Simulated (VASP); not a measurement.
# SrTiO3 (Pm-3m) in VASP: a series of runs

The runs below take SrTiO3 through single point, with PBEsol.

All numbers are computed with VASP 6.6.1; they aren't measurements. Logs are shortened: lines on timing, memory, paths and dates and some standing lists are left out, and cuts for length are marked.

## 1. The cell of the first run

The structure is cubic, space group Pm-3m (No. 221). The conventional cell has a = 3.891 Å, b = 3.891 Å, c = 3.891 Å, α = 90.00°, β = 90.00°, γ = 90.00°. Within 3.6 Å of Sr (site symmetry m-3m) lie 12 O at 2.75 Å and 8 Ti at 3.37 Å. Ti (site symmetry m-3m) has 6 O at 1.95 Å within 2.6 Å. Within 2.6 Å of O (site symmetry 4/mmm) lie 2 Ti at 1.95 Å.

## 2. Single point, PBEsol

Contents of INCAR:

```
ALGO     = Normal         # electronic algorithm
EDIFF    = 1E-6           # SCF threshold, eV
ENCUT    = 600            # plane-wave cutoff, eV
GGA      = PS             # functional
GGA_COMPAT= F            
ISIF     = 2              # what is computed and relaxed
ISMEAR   = 0              # smearing method
LASPH    = T              # aspherical terms in the spheres
LCHARG   = F              # write CHGCAR
LREAL    = F              # projectors in reciprocal space
LWAVE    = F              # write WAVECAR
NBANDS   = 28             # bands
NELM     = 120            # most SCF steps
PREC     = Accurate       # precision mode
SIGMA    = 0.02           # smearing width, eV
```

Contents of KPOINTS:

```
k-points
0
Gamma
  8 8 8
```

Contents of POSCAR:

```
SrTiO3
1.0
    3.8914158708      0.0000000000      0.0000000000
    0.0000000000      3.8914158708      0.0000000000
    0.0000000000      0.0000000000      3.8914158708
Sr Ti O
1 1 3
Direct
    0.0000000000      0.0000000000      0.0000000000
    0.5000000000      0.5000000000      0.5000000000
    0.5000000000      0.5000000000      0.0000000000
    0.0000000000      0.5000000000      0.5000000000
    0.5000000000      0.0000000000      0.5000000000
```

Potentials or basis: VASP PAW PBE potentials, release 64 (Sr_sv, Ti_sv, O).

On the command line:

```
$ cat potpaw_PBE.64/Sr_sv/POTCAR potpaw_PBE.64/Ti_sv/POTCAR potpaw_PBE.64/O/POTCAR > POTCAR
$ mpirun -np 1 vasp_std > vasp.out
```

OUTCAR:

```text
EDIFF = 1E-6
   ENCUT = 600
   GGA = PS
   ISIF = 2
   ISMEAR = 0
   LASPH = T
   LREAL = F
   NELM = 120
   PREC = Accurate

 ion  position               nearest neighbor table
   1  0.000  0.000  0.000-   3 2.75   4 2.75   5 2.75   4 2.75   5 2.75   3 2.75   4 2.75   4 2.75
                             3 2.75   5 2.75   5 2.75   3 2.75   2 3.37   2 3.37   2 3.37   2 3.37
   2  0.500  0.500  0.500-   3 1.95   4 1.95   5 1.95   3 1.95   5 1.95   4 1.95   1 3.37   1 3.37
                             1 3.37   1 3.37   1 3.37   1 3.37   1 3.37   1 3.37
   3  0.500  0.500  0.000-   2 1.95   2 1.95   1 2.75   1 2.75   1 2.75   1 2.75
   4  0.000  0.500  0.500-   2 1.95   2 1.95   1 2.75   1 2.75   1 2.75   1 2.75
   5  0.500  0.000  0.500-   2 1.95   2 1.95   1 2.75   1 2.75   1 2.75   1 2.75

  LATTYP: Found a simple cubic cell.
 ALAT       =     3.8914158708

  Lattice vectors:

 A1 = (   3.8914158708,   0.0000000000,   0.0000000000)
 A2 = (   0.0000000000,   3.8914158708,   0.0000000000)
 A3 = (   0.0000000000,   0.0000000000,   3.8914158708)

Analysis of symmetry for initial positions (statically):
=====================================================================
 Subroutine PRICEL returns:
 Original cell was already a primitive cell.

 Routine SETGRP: Setting up the symmetry group for a
 simple cubic supercell.

 Subroutine GETGRP returns: Found 48 space group operations
 (whereof 48 operations were pure point group operations)
 out of a pool of 48 trial point group operations.

The static configuration has the point symmetry O_h .

Analysis of symmetry for dynamics (positions and initial velocities):
=====================================================================
 Subroutine PRICEL returns:
 Original cell was already a primitive cell.

 Routine SETGRP: Setting up the symmetry group for a
 simple cubic supercell.

 Subroutine GETGRP returns: Found 48 space group operations
 (whereof 48 operations were pure point group operations)
 out of a pool of 48 trial point group operations.

The dynamic configuration has the point symmetry O_h .

 Subroutine INISYM returns: Found 48 space group operations
 (whereof 48 operations are pure point group operations),
 and found     1 'primitive' translations

----------------------------------------------------------------------------------------

                                     Primitive cell

  volume of cell :      58.9282

  direct lattice vectors                    reciprocal lattice vectors
[... 91 lines left out ...]
   ENCUT  =  600.0 eV  44.10 Ry    6.64 a.u.   7.77  7.77  7.77*2*pi/ulx,y,z
   NELM   =    120;   NELMIN=  2; NELMDL= -5     # of ELM steps
   EDIFF  = 0.1E-05   stopping-criterion for ELM
   LREAL  =      F    real-space projection
   EDIFFG = 0.1E-04   stopping-criterion for IOM
   NSW    =      0    number of steps for IOM
   IBRION =     -1    ionic relax: 0-MD 1-quasi-New 2-CG
   NFREE  =      0    steps in history (QN), initial steepest desc. (CG)
   ISIF   =      2    stress and relaxation
   ISYM   =      2    0-nonsym 1-usesym 2-fastsym
   POTIM  = 0.5000    time-step for ionic-motion
   TEBEG  =    0.0;   TEEND  =   0.0 temperature during run
   PSTRESS=    0.0 pullay stress
   NELECT =      40.0000    total number of electrons
   NUPDOWN=      -1.0000    fix difference up-down
   EMIN   =  10.00;   EMAX   =-10.00  energy-range for DOS
   EFERMI =   0.00;   METHOD = LEGACY
   ISMEAR =     0;   SIGMA  =   0.02  broadening in eV -4-tet -1-fermi 0-gaus
   EFERMI_NEDOS =   21; number of points for ismear=-14 and -15
   IALGO  =     38    algorithm
   IMIX   =      4    mixing-type and parameters
     AMIX     =   0.40;   BMIX     =  1.00
     AMIX_MAG =   1.60;   BMIX_MAG =  1.00
  volume/ion in A,a.u.               =      11.79        79.53
  Fermi-wavevector in a.u.,A,eV,Ry     =   1.438756  2.718855 28.164320  2.070019
  Thomas-Fermi vector in A             =   2.557688
   LORBIT       =      0    0 simple, 1 ext, 2 COOP (PROOUT), +10 PAW based schemes
   GGA     = PS    functional components
   LHFCALC =     F    Hartree Fock is set to
   AEXX    =    0.0000 exact exchange contribution
   IVDW    =     0    specifies the selected vdW correction
   LEPSILON=     F    determine dielectric tensor
   LRPA    =     F    only Hartree local field effects (RPA)
 non-spin polarized calculation
 Gauss-broadening in eV      SIGMA  =   0.02
  energy-cutoff  :      600.00
  volume of cell :       58.93
 maximum number of plane-waves:      1996
 NGX is ok and might be reduce to    32
   NGX = 15   NGY = 15   NGZ = 15

 number of electron      39.9999983 magnetization

 Free energy of the ion-electron system (eV)
  ---------------------------------------------------
  ext. energy  EPLUGINS =         0.00000000
  ---------------------------------------------------
  free energy    TOTEN  =       -42.02157649 eV

  energy without entropy =      -42.02157649  energy(sigma->0) =      -42.02157649

 E-fermi :   4.2880     XC(G=0): -11.5953

 val. band max:        4.1102471857   @ k =   0.5000   0.5000   0.5000
 cond. band min:       5.9305250614   @ k =   0.0000   0.0000   0.0000
 fundamental gap:      1.8202778757
 Fermi energy:         4.2880067188

 k-point     1 :       0.0000    0.0000    0.0000
  band No.  band energies     occupation
      1     -52.0466      2.00000
      2     -28.5027      2.00000
      3     -28.4161      2.00000
      4     -28.4161      2.00000
      5     -28.4161      2.00000
      6     -13.2878      2.00000
[... 733 lines left out ...]
     27      12.3616      0.00000
     28      12.8723      0.00000

 [... further k-points ...]
[... 5 lines left out ...]
  --------------------------------------------------------------------------------------
  -------------------------------------------------------------------------------------
  Total        0.1694141      0.1694141      0.1694141      0.0000000      0.0000000     -0.0000000
  in kB        4.6061395      4.6061395      4.6061395      0.0000000      0.0000000     -0.0000000
  external PRESSURE =       4.6061395 kB  Pullay stress =       0.0000000 kB

 VOLUME and BASIS-vectors are now :
 -----------------------------------------------------------------------------
  energy-cutoff  :      600.00
  volume of cell :       58.93
      direct lattice vectors                 reciprocal lattice vectors
     3.891415871  0.000000000  0.000000000     0.256975875  0.000000000  0.000000000
     0.000000000  3.891415871  0.000000000     0.000000000  0.256975875  0.000000000
     0.000000000  0.000000000  3.891415871     0.000000000  0.000000000  0.256975875

 POSITION                                       TOTAL-FORCE (eV/Angst)
 -----------------------------------------------------------------------------------
      0.00000      0.00000      0.00000         0.000000      0.000000      0.000000
      1.94571      1.94571      1.94571         0.000000      0.000000      0.000000
      1.94571      1.94571      0.00000         0.000000      0.000000      0.000000
      0.00000      1.94571      1.94571         0.000000      0.000000      0.000000
      1.94571      0.00000      1.94571         0.000000      0.000000      0.000000
 -----------------------------------------------------------------------------------
    total drift:                                0.000000     -0.000000     -0.000000

  FREE ENERGIE OF THE ION-ELECTRON SYSTEM (eV)
  ---------------------------------------------------
  free  energy   TOTEN  =       -42.0215764868 eV

  energy  without entropy=      -42.0215764868  energy(sigma->0) =      -42.02157649
```

Run time: 62 s. Hardware: 1 thread of Intel Xeon 8481C, shared host; peak memory 0.22 GiB.

Results:

```
Free energy            : -42.0216 eV
Pressure               : 0.5 GPa
Band gap on the k mesh : 1.82 eV (least direct gap 2.17 eV)
```

Levels at points of the mesh, in eV from the valence-band top:
```
           k point  band 18  band 19  band 20  band 21  band 22  band 23
(0.00, 0.00, 0.00)    -0.35    -0.35    -0.35     1.82     1.82     1.82
(0.50, 0.00, 0.00)    -2.07    -0.74    -0.74     2.00     3.83     3.83
(0.50, 0.50, 0.00)    -1.60    -1.60    -0.10     3.84     3.84     4.29
(0.50, 0.50, 0.50)     0.00     0.00     0.00     4.53     4.53     4.53
```

Caveat: the PAW data sets were made with another functional, which shifts forces and pressure a little. A k mesh can miss the band edges.

## 3. Single point, PBEsol

Contents of INCAR:

```
SYSTEM = SrTiO3
PREC = Accurate ; ENCUT = 600
EDIFF = 1E-6 ; ISMEAR = 0
SIGMA = 0.02 ; LREAL = .False.
LASPH = .True. ; NELM = 120
ALGO = Normal ; ISIF = 2
LWAVE = .False. ; LCHARG = .True.
GGA = PS ; LELF = .True.
LVHAR = .True. ; NBANDS = 28
GGA_COMPAT = .False.
```

Contents of KPOINTS:

```
Automatic mesh
0
Gamma
  8 8 8
  0 0 0
```

POSCAR is that of step 2.

Potentials or basis: VASP PAW PBE potentials, release 64 (Sr_sv, Ti_sv, O).

On the command line:

```
$ cat potpaw_PBE.64/Sr_sv/POTCAR potpaw_PBE.64/Ti_sv/POTCAR potpaw_PBE.64/O/POTCAR > POTCAR
$ mpirun -np 1 vasp_std > vasp.out
```

It took 63 s on 1 thread of Intel Xeon 8481C, shared host; peak memory 0.22 GiB.

It converged, with:

```yaml
Free_energy: -42.0216 eV
Pressure: 0.5 GPa
Band_gap_on_the_k_mesh: 1.82 eV (least direct gap 2.17 eV)
```

Levels at points of the mesh, in eV from the valence-band top:
```
           k point  band 18  band 19  band 20  band 21  band 22  band 23
(0.00, 0.00, 0.00)    -0.35    -0.35    -0.35     1.82     1.82     1.82
(0.50, 0.00, 0.00)    -2.07    -0.74    -0.74     2.00     3.83     3.83
(0.50, 0.50, 0.00)    -1.60    -1.60    -0.10     3.84     3.84     4.29
(0.50, 0.50, 0.50)     0.00     0.00     0.00     4.53     4.53     4.53
```

Caveat: the PAW data sets were made with another functional, which shifts forces and pressure a little.
